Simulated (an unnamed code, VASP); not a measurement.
**Fe in VASP and in the unnamed code**

```
Fe
1.0
    -1.35415    1.35415    1.62498
     1.35415   -1.35415    1.62498
     1.35415    1.35415   -1.62498
Fe
1
Direct
  0.00000 0.00000 0.00000
```

Alike in both runs: task single point; functional PBEsol; k mesh 26 × 26 × 26; occupations gaussian, width 0.15 eV; collinear spin.

|  | VASP | unnamed code |
| --- | --- | --- |
| version | VASP 6.6.1 | unnamed code |
| potentials or method | VASP PAW PBE potentials, release 64 (Fe) | scalar-relativistic, plane waves, PAW |
| plane-wave cutoff (eV) | 520 | 420 |
| valence electrons in the cell | 8 | 16 |

VASP gave:

| Item | Value |
| --- | --- |
| gap on the k mesh at the Fermi level (eV) | none |
| pressure (GPa) | -13.1 |
| traceless stress, the component that is largest in VASP (GPa) | -8.26 |
| net moment per atom (μB) | 2.37 |
| size of the moment on the site where the two differ most (μB) | 2.36 |

Question: Which values does the unnamed code return?

Answer: gap on the k mesh at the Fermi level (eV): none; pressure (GPa): -13.7; traceless stress, the component that is largest in VASP (GPa): -8.45; net moment per atom (μB): 2.34; size of the moment on the site where the two differ most (μB): 2.38.

VASP's potentials were made for PBE, not for PBEsol. Site moments also hang on the region over which each program counts them. A gap of «none» marks a metal or a gap that the smearing closes. VASP's potentials hold 8 valence electrons a cell and the unnamed code's 16, so a difference there can come from the potentials and not from the codes.

Time and hardware:

- unnamed code: 39 s of wall time on 1 thread of an Arm Neoverse V2, started by `dft run input.yaml --threads 1 --pin off --max-ram 2560MiB --backend cpu --events-out ev --progress --plain --runs-dir out`.

Each run was timed once on a shared host, so it is rough. A run may also have computed things that aren't shown. The unnamed code was a development build.
